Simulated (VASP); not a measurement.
# BiPb4 (Pb (111), 5 layers) in VASP: further runs

Runs on BiPb4 (Pb (111), 5 layers). Level: PBE. Tasks: single point.

All numbers are computed with VASP 6.6.1; they aren't measurements. Logs are shortened: lines on timing, memory, paths and dates and some standing lists are left out, and cuts for length are marked.

**1. The cell of the first run**

The cell holds a slab with vacuum, 5 atoms: a = 3.563 Å, b = 3.563 Å, c = 27.637 Å, α = 90.00°, β = 90.00°, γ = 120.00°.

**2. Single point, PBE**

Contents of INCAR:

```
SYSTEM = BiPb4
PREC = Accurate ; ENCUT = 520
EDIFF = 1E-6 ; ISMEAR = -1
SIGMA = 0.08 ; LREAL = .False.
LASPH = .True. ; NELM = 100
ALGO = Normal ; ISIF = 2
LWAVE = .False. ; LCHARG = .True.
LDIPOL = .True. ; IDIPOL = 3
DIPOL = 0.5 0.5 0.500 ; GGA = PE
LELF = .True. ; LVHAR = .True.
LVACPOTAV = .True. ; NBANDS = 44
```

Contents of KPOINTS:

```
Automatic mesh
0
Gamma
  12 12 1
  0 0 0
```

Contents of POSCAR:

```
BiPb4
1.0
    3.5630884189      0.0000000000      0.0000000000
   -1.7815442094      3.0857250867      0.0000000000
    0.0000000000      0.0000000000     27.6370000000
Pb Bi
4 1
Direct
    0.8333333333      0.1666666667      0.2958165965
    0.1666666667      0.8333333333      0.3943969012
    0.8333333333      0.1666666667      0.6056030995
    0.1666666667      0.8333333333      0.7041834014
    0.5000000000      0.5000000000      0.5000000014
```

Potentials or basis: VASP PAW PBE potentials, release 64 (Pb_d, Bi_d).

On the command line:

```
> cat potpaw_PBE.64/Pb_d/POTCAR potpaw_PBE.64/Bi_d/POTCAR > POTCAR
> mpirun -np 1 vasp_std > vasp.out
```

OUTCAR:

```text
SYSTEM = BiPb4
   PREC = Accurate
   ENCUT = 520
   EDIFF = 1E-6
   ISMEAR = -1
   LREAL = .False.
   LASPH = .True.
   NELM = 100
   ISIF = 2
   GGA = PE

 ion  position               nearest neighbor table
   1  0.833  0.167  0.296-   2 3.41   2 3.41   2 3.41
   2  0.167  0.833  0.394-   1 3.41   1 3.41   1 3.41   5 3.57   5 3.57   5 3.57
   3  0.833  0.167  0.606-   4 3.41   4 3.41   4 3.41   5 3.57   5 3.57   5 3.57
   4  0.167  0.833  0.704-   3 3.41   3 3.41   3 3.41
   5  0.500  0.500  0.500-   3 3.57   3 3.57   3 3.57   2 3.57   2 3.57   2 3.57

  LATTYP: Found a hexagonal cell.
 ALAT       =     3.5630884189
 C/A-ratio  =     7.7564732476

  Lattice vectors:

 A1 = (   3.5630884189,   0.0000000000,   0.0000000000)
 A2 = (  -1.7815442094,   3.0857250867,   0.0000000000)
 A3 = (   0.0000000000,   0.0000000000,  27.6370000000)

Analysis of symmetry for initial positions (statically):
=====================================================================
 Subroutine PRICEL returns:
 Original cell was already a primitive cell.

 Routine SETGRP: Setting up the symmetry group for a
 hexagonal supercell.

 Subroutine GETGRP returns: Found 12 space group operations
 (whereof  4 operations were pure point group operations)
 out of a pool of 24 trial point group operations.

The static configuration has the point symmetry C_2h.
 The point group associated with its full space group is D_3d.

Analysis of symmetry for dynamics (positions and initial velocities):
=====================================================================
 Subroutine PRICEL returns:
 Original cell was already a primitive cell.

 Routine SETGRP: Setting up the symmetry group for a
 hexagonal supercell.

 Subroutine GETGRP returns: Found 12 space group operations
 (whereof  4 operations were pure point group operations)
 out of a pool of 24 trial point group operations.

The dynamic configuration has the point symmetry C_2h.
 The point group associated with its full space group is D_3d.

 Subroutine INISYM returns: Found 12 space group operations
 (whereof  4 operations are pure point group operations),
 and found     1 'primitive' translations

----------------------------------------------------------------------------------------

                                     Primitive cell

  volume of cell :     303.8608

  direct lattice vectors                    reciprocal lattice vectors
     3.563088419  0.000000000  0.000000000     0.280655398  0.162036470  0.000000000
    -1.781544209  3.085725087  0.000000000     0.000000000  0.324072940  0.000000000
     0.000000000  0.000000000 27.637000000     0.000000000  0.000000000  0.036183377

  length of vectors
     3.563088419  3.563088419 27.637000000     0.324072940  0.324072940  0.036183377

  position of ions in fractional coordinates (direct lattice)
     0.833333333  0.166666667  0.295816597
     0.166666667  0.833333333  0.394396901
     0.833333333  0.166666667  0.605603100
     0.166666667  0.833333333  0.704183401
     0.500000000  0.500000000  0.500000001

  ion indices of the primitive-cell ions
   primitive index   ion index
                 1           1
                 2           2
                 3           3
                 4           4
                 5           5

----------------------------------------------------------------------------------------

 KPOINTS: Automatic mesh

Automatic generation of k-mesh.
 Grid dimensions read from file:
 generate k-points for:   12   12    1

 Generating k-lattice:

  Cartesian coordinates                     Fractional coordinates (reciprocal lattice)
     0.023387950  0.013503039  0.000000000     0.083333333 -0.000000000  0.000000000
     0.000000000  0.027006078  0.000000000     0.000000000  0.083333333  0.000000000
     0.000000000  0.000000000  0.036183377     0.000000000  0.000000000  1.000000000

  Length of vectors
     0.027006078  0.027006078  0.036183377

  Shift w.r.t. Gamma in fractional coordinates (k-lattice)
     0.000000000  0.000000000  0.000000000

 Subroutine IBZKPT returns following result:
 ===========================================

 Found     19 irreducible k-points:

 Following reciprocal coordinates:
            Coordinates               Weight
  0.000000  0.000000  0.000000      1.000000
  0.083333 -0.000000  0.000000      6.000000
  0.166667 -0.000000  0.000000      6.000000
  0.250000 -0.000000  0.000000      6.000000
  0.333333  0.000000  0.000000      6.000000
  0.416667 -0.000000  0.000000      6.000000
[... 11 lines left out ...]
  0.333333  0.250000  0.000000     12.000000
  0.333333  0.333333  0.000000      2.000000
   k-points           NKPTS =     19   k-points in BZ     NKDIM =     19   number of bands    NBANDS=     44
   number of dos      NEDOS =    301   number of ions     NIONS =      5
   total plane-waves  NPLWV = 164640
   dimension x,y,z NGX =    28 NGY =   28 NGZ =  210
   dimension x,y,z NGXF=    56 NGYF=   56 NGZF=  420
   ions per type =               4   1
   NGX,Y,Z   is equivalent  to a cutoff of  13.06, 13.06, 12.63 a.u.
   NGXF,Y,Z  is equivalent  to a cutoff of  26.13, 26.13, 25.26 a.u.
 SYSTEM =  BiPb4
   PREC   = accura    normal or accurate (medium, high low for compatibility)
   ISTART =      0    job   : 0-new  1-cont  2-samecut
   ICHARG =      2    charge: 1-file 2-atom 10-const
   ISPIN  =      1    spin polarized calculation?
   LNONCOLLINEAR =      F non collinear calculations
   LSORBIT =      F    spin-orbit coupling
   LASPH  =      T    aspherical Exc in radial PAW
   ENCUT  =  520.0 eV  38.22 Ry    6.18 a.u.   6.62  6.62 51.39*2*pi/ulx,y,z
   NELM   =    100;   NELMIN=  2; NELMDL= -5     # of ELM steps
   EDIFF  = 0.1E-05   stopping-criterion for ELM
   LREAL  =      F    real-space projection
   EDIFFG = 0.1E-04   stopping-criterion for IOM
   NSW    =      0    number of steps for IOM
   IBRION =     -1    ionic relax: 0-MD 1-quasi-New 2-CG
   NFREE  =      0    steps in history (QN), initial steepest desc. (CG)
   ISIF   =      2    stress and relaxation
   ISYM   =      2    0-nonsym 1-usesym 2-fastsym
   POTIM  = 0.5000    time-step for ionic-motion
   TEBEG  =    0.0;   TEEND  =   0.0 temperature during run
   PSTRESS=    0.0 pullay stress
   NELECT =      71.0000    total number of electrons
   NUPDOWN=      -1.0000    fix difference up-down
   EMIN   =  10.00;   EMAX   =-10.00  energy-range for DOS
   EFERMI =   0.00;   METHOD = LEGACY
   ISMEAR =    -1;   SIGMA  =   0.08  broadening in eV -4-tet -1-fermi 0-gaus
   EFERMI_NEDOS =   21; number of points for ismear=-14 and -15
   IALGO  =     38    algorithm
   IMIX   =      4    mixing-type and parameters
     AMIX     =   0.40;   BMIX     =  1.00
     AMIX_MAG =   1.60;   BMIX_MAG =  1.00
  volume/ion in A,a.u.               =      60.77       410.11
  Fermi-wavevector in a.u.,A,eV,Ry     =   1.008330  1.905467 13.833444  1.016729
  Thomas-Fermi vector in A             =   2.141190
   LORBIT       =      0    0 simple, 1 ext, 2 COOP (PROOUT), +10 PAW based schemes
   GGA     = PE    functional components
   LHFCALC =     F    Hartree Fock is set to
   AEXX    =    0.0000 exact exchange contribution
   IVDW    =     0    specifies the selected vdW correction
   LEPSILON=     F    determine dielectric tensor
   LRPA    =     F    only Hartree local field effects (RPA)
 non-spin polarized calculation
  energy-cutoff  :      520.00
  volume of cell :      303.86
 maximum number of plane-waves:      8271
 NGX is ok and might be reduce to    28
   NGX = 13   NGY = 13   NGZ =103

 number of electron      70.9999999 magnetization

 dipolmoment           0.000000      0.000000      0.000001 electrons x Angstroem

 Free energy of the ion-electron system (eV)
  ---------------------------------------------------
  ext. energy  EPLUGINS =         0.00000000
  ---------------------------------------------------
  free energy    TOTEN  =       -17.58255859 eV

  energy without entropy =      -17.50581113  energy(sigma->0) =      -17.54418486

 E-fermi :   1.7759     XC(G=0):  -5.7346

 val. band max:        1.7599077056   @ k =   0.2500  -0.0000   0.0000
 cond. band min:       1.8001168750   @ k =   0.2500  -0.0000   0.0000
 fundamental gap:      0.0402091694
 Fermi energy:         1.7758899976

 k-point     1 :       0.0000    0.0000    0.0000
  band No.  band energies     occupation
      1     -21.2301      2.00000
      2     -21.2301      2.00000
      3     -21.2048      2.00000
      4     -21.1375      2.00000
      5     -21.1375      2.00000
      6     -15.2674      2.00000
[... 36 lines left out ...]
     43       7.4392      0.00000
     44       7.4392      0.00000

 k-point     2 :       0.0833   -0.0000    0.0000
  band No.  band energies     occupation
      1     -21.2312      2.00000
      2     -21.2223      2.00000
      3     -21.1999      2.00000
      4     -21.1413      2.00000
      5     -21.1384      2.00000
      6     -15.2692      2.00000
[... 36 lines left out ...]
     43       6.9117      0.00000
     44       7.0953      0.00000

 k-point     3 :       0.1667   -0.0000    0.0000
  band No.  band energies     occupation
      1     -21.2364      2.00000
      2     -21.2009      2.00000
      3     -21.1844      2.00000
      4     -21.1514      2.00000
      5     -21.1409      2.00000
      6     -15.2832      2.00000
[... 36 lines left out ...]
     43       6.1291      0.00000
     44       6.4008      0.00000

 k-point     4 :       0.2500   -0.0000    0.0000
  band No.  band energies     occupation
      1     -21.2448      2.00000
      2     -21.1715      2.00000
      3     -21.1654      2.00000
      4     -21.1619      2.00000
      5     -21.1442      2.00000
      6     -15.3063      2.00000
[... 647 lines left out ...]
     43       4.2214      0.00000
     44       5.2508      0.00000

 k-point    18 :       0.3333    0.2500    0.0000
  band No.  band energies     occupation
      1     -21.2012      2.00000
      2     -21.1826      2.00000
      3     -21.1675      2.00000
      4     -21.1531      2.00000
      5     -21.1229      2.00000
      6     -15.2792      2.00000
[... 36 lines left out ...]
     43       4.1503      0.00000
     44       4.8916      0.00000

 k-point    19 :       0.3333    0.3333    0.0000
  band No.  band energies     occupation
      1     -21.1771      2.00000
      2     -21.1771      2.00000
      3     -21.1704      2.00000
      4     -21.1704      2.00000
      5     -21.1291      2.00000
      6     -15.2788      2.00000
[... 36 lines left out ...]
     43       4.0111      0.00000
     44       4.8234      0.00000

------------------------ aborting loop because EDIFF is reached ----------------------------------------

  FORCE on cell =-STRESS in cart. coord.  units (eV):
  Direction    XX          YY          ZZ          XY          YZ          ZX
  --------------------------------------------------------------------------------------
  -------------------------------------------------------------------------------------
  Total       -0.5585831     -0.5585831      1.3907783     -0.0000000     -0.0000000     -0.0000000
  in kB       -2.9452600     -2.9452600      7.3332037     -0.0000000     -0.0000000     -0.0000000
  external PRESSURE =       0.4808946 kB  Pullay stress =       0.0000000 kB

 VOLUME and BASIS-vectors are now :
 -----------------------------------------------------------------------------
  energy-cutoff  :      520.00
  volume of cell :      303.86
      direct lattice vectors                 reciprocal lattice vectors
     3.563088419  0.000000000  0.000000000     0.280655398  0.162036470  0.000000000
    -1.781544209  3.085725087  0.000000000     0.000000000  0.324072940  0.000000000
     0.000000000  0.000000000 27.637000000     0.000000000  0.000000000  0.036183377

 POSITION                                       TOTAL-FORCE (eV/Angst)
 -----------------------------------------------------------------------------------
      2.67232      0.51429      8.17548        -0.000000      0.000000     -0.137471
     -0.89077      2.57144     10.89995         0.000000     -0.000000      0.015331
      2.67232      0.51429     16.73705         0.000000     -0.000000     -0.015331
     -0.89077      2.57144     19.46152        -0.000000      0.000000      0.137471
      0.89077      1.54286     13.81850         0.000000     -0.000000      0.000000
 -----------------------------------------------------------------------------------
    total drift:                                0.000000     -0.000000      0.000180

  FREE ENERGIE OF THE ION-ELECTRON SYSTEM (eV)
  ---------------------------------------------------
  free  energy   TOTEN  =       -17.5825585937 eV

  energy  without entropy=      -17.5058111286  energy(sigma->0) =      -17.54418486

 vacuum level on the upper side and lower side of the slab         5.679         5.679
```

It took 4.7 min on 1 thread of Oxide Virtual Turin-like, shared host; peak memory 0.47 GiB.

Results:

```yaml
Free_energy: -17.5826 eV
Largest_force: 0.137 eV/Å
```

Forces on the atoms (eV/Å):
```
Pb   0.000  0.000 -0.137
Pb   0.000  0.000  0.015
Pb   0.000  0.000 -0.015
Pb   0.000  0.000  0.137
Bi   0.000  0.000  0.000
```

Caveat: spin-orbit coupling is left out, which moves the levels of the heavy elements.

**3. Single point, PBE**

Contents of INCAR:

```
ALGO     = Normal         # electronic algorithm
DIPOL    = 0.5 0.5 0.500
EDIFF    = 1E-6           # SCF threshold, eV
ENCUT    = 520            # plane-wave cutoff, eV
GGA      = PE             # functional
IDIPOL   = 3            
ISIF     = 2              # what is computed and relaxed
ISMEAR   = -1             # smearing method
LASPH    = True           # aspherical terms in the spheres
LCHARG   = True           # write CHGCAR
LDIPOL   = True         
LELF     = True           # ELF
LREAL    = False          # projectors in reciprocal space
LVACPOTAV= True         
LVHAR    = True         
LWAVE    = False          # write WAVECAR
NBANDS   = 44             # bands
NELM     = 80             # most SCF steps
PREC     = Accurate       # precision mode
SIGMA    = 0.08           # smearing width, eV
```

Contents of KPOINTS:

```
k-points
0
Gamma
  12 12 1
```

POSCAR is that of step 2.

Potentials or basis: VASP PAW PBE potentials, release 64 (Pb_d, Bi_d).

On the command line:

```
> cat potpaw_PBE.64/Pb_d/POTCAR potpaw_PBE.64/Bi_d/POTCAR > POTCAR
> mpirun -np 1 vasp_std > vasp.out
```

OUTCAR:

```text
EDIFF = 1E-6
   ENCUT = 520
   GGA = PE
   ISIF = 2
   ISMEAR = -1
   LASPH = True
   LREAL = False
   NELM = 80
   PREC = Accurate

 ion  position               nearest neighbor table
   1  0.833  0.167  0.296-   2 3.41   2 3.41   2 3.41
   2  0.167  0.833  0.394-   1 3.41   1 3.41   1 3.41   5 3.57   5 3.57   5 3.57
   3  0.833  0.167  0.606-   4 3.41   4 3.41   4 3.41   5 3.57   5 3.57   5 3.57
   4  0.167  0.833  0.704-   3 3.41   3 3.41   3 3.41
   5  0.500  0.500  0.500-   3 3.57   3 3.57   3 3.57   2 3.57   2 3.57   2 3.57

  LATTYP: Found a hexagonal cell.
 ALAT       =     3.5630884189
 C/A-ratio  =     7.7564732476

  Lattice vectors:

[... 1088 lines left out ...]
  Total       -0.5585831     -0.5585831      1.3907783     -0.0000000     -0.0000000     -0.0000000
  in kB       -2.9452600     -2.9452600      7.3332037     -0.0000000     -0.0000000     -0.0000000
  external PRESSURE =       0.4808946 kB  Pullay stress =       0.0000000 kB

 VOLUME and BASIS-vectors are now :
 -----------------------------------------------------------------------------
  energy-cutoff  :      520.00
  volume of cell :      303.86
      direct lattice vectors                 reciprocal lattice vectors
     3.563088419  0.000000000  0.000000000     0.280655398  0.162036470  0.000000000
    -1.781544209  3.085725087  0.000000000     0.000000000  0.324072940  0.000000000
     0.000000000  0.000000000 27.637000000     0.000000000  0.000000000  0.036183377

 POSITION                                       TOTAL-FORCE (eV/Angst)
 -----------------------------------------------------------------------------------
      2.67232      0.51429      8.17548        -0.000000      0.000000     -0.137471
     -0.89077      2.57144     10.89995         0.000000     -0.000000      0.015331
      2.67232      0.51429     16.73705         0.000000     -0.000000     -0.015331
     -0.89077      2.57144     19.46152        -0.000000      0.000000      0.137471
      0.89077      1.54286     13.81850         0.000000     -0.000000      0.000000
 -----------------------------------------------------------------------------------
    total drift:                                0.000000     -0.000000      0.000180

  FREE ENERGIE OF THE ION-ELECTRON SYSTEM (eV)
  ---------------------------------------------------
  free  energy   TOTEN  =       -17.5825585937 eV

  energy  without entropy=      -17.5058111286  energy(sigma->0) =      -17.54418486

 vacuum level on the upper side and lower side of the slab         5.679         5.679
```

OSZICAR:

```text
N       E                     dE             d eps       ncg     rms          rms(c)
DAV:   1     0.827666493445E+03    0.82767E+03   -0.33877E+04  1768   0.158E+03
DAV:   2     0.690684157484E+02   -0.75860E+03   -0.74810E+03  1724   0.451E+02
DAV:   3    -0.132348278786E+02   -0.82303E+02   -0.81030E+02  1968   0.198E+02
[... 13 lines left out ...]
DAV:  17    -0.175825083366E+02   -0.25014E-04   -0.20919E-06  1220   0.712E-03    0.102E-03
DAV:  18    -0.175825312613E+02   -0.22925E-04   -0.34171E-06  1196   0.190E-02    0.978E-04
DAV:  19    -0.175825402123E+02   -0.89510E-05   -0.32599E-07  1092   0.768E-03    0.414E-04
DAV:  20    -0.175825567021E+02   -0.16490E-04   -0.12599E-06  1128   0.768E-03    0.450E-04
DAV:  21    -0.175825578456E+02   -0.11435E-05   -0.10761E-07  1100   0.523E-03    0.956E-05
DAV:  22    -0.175825585937E+02   -0.74806E-06   -0.50349E-08   992   0.131E-03
   1 F= -.17582559E+02 E0= -.17544185E+02  d E =-.767475E-01
```

stdout:

```text
POSCAR found type information on POSCAR PbBi
 POSCAR found :  2 types and       5 ions
 scaLAPACK will be used
 LDA part: xc-table for (Slater+PW92), standard interpolation
 POSCAR, INCAR and KPOINTS ok, starting setup
 FFT: planning ... GRIDC
 FFT: planning ... GRID_SOFT
 FFT: planning ... GRID
 WAVECAR not read
 entering main loop
 -----------------------------------------------------------------------------
|                                                                             |
|           W    W    AA    RRRRR   N    N  II  N    N   GGGG   !!!           |
|           W    W   A  A   R    R  NN   N  II  NN   N  G    G  !!!           |
|           W    W  A    A  R    R  N N  N  II  N N  N  G       !!!           |
|           W WW W  AAAAAA  RRRRR   N  N N  II  N  N N  G  GGG   !            |
|           WW  WW  A    A  R   R   N   NN  II  N   NN  G    G                |
|           W    W  A    A  R    R  N    N  II  N    N   GGGG   !!!           |
|                                                                             |
|     Did not find any points to average over, which means that no vacuum     |
|     field-free region was found. Please increase the size of  your cell     |
|     in the dimension of the dipole correction to obtain accurate            |
|     workfunction values.                                                    |
|                                                                             |
 -----------------------------------------------------------------------------
```

It took 3.7 min on 1 thread of Oxide Virtual Turin-like, shared host; peak memory 0.47 GiB.

What came out:

* Free energy: -17.5826 eV
* Largest force: 0.137 eV/Å

Forces in eV/Å, atoms in the order of the input:
```
Pb   0.000  0.000 -0.137
Pb   0.000  0.000  0.015
Pb   0.000  0.000 -0.015
Pb   0.000  0.000  0.137
Bi   0.000  0.000  0.000
```

Levels at points of the mesh, in eV from the Fermi level:
```csv
k point,band 33,band 34,band 35,band 36,band 37,band 38
"(0.00, 0.00, 0.00)",-0.25,2.08,3.29,3.75,3.91,3.91
"(0.50, 0.00, 0.00)",-3.12,-2.60,-2.23,0.31,0.72,1.21
```

Caveat: spin-orbit coupling is left out, which moves the levels of the heavy elements.
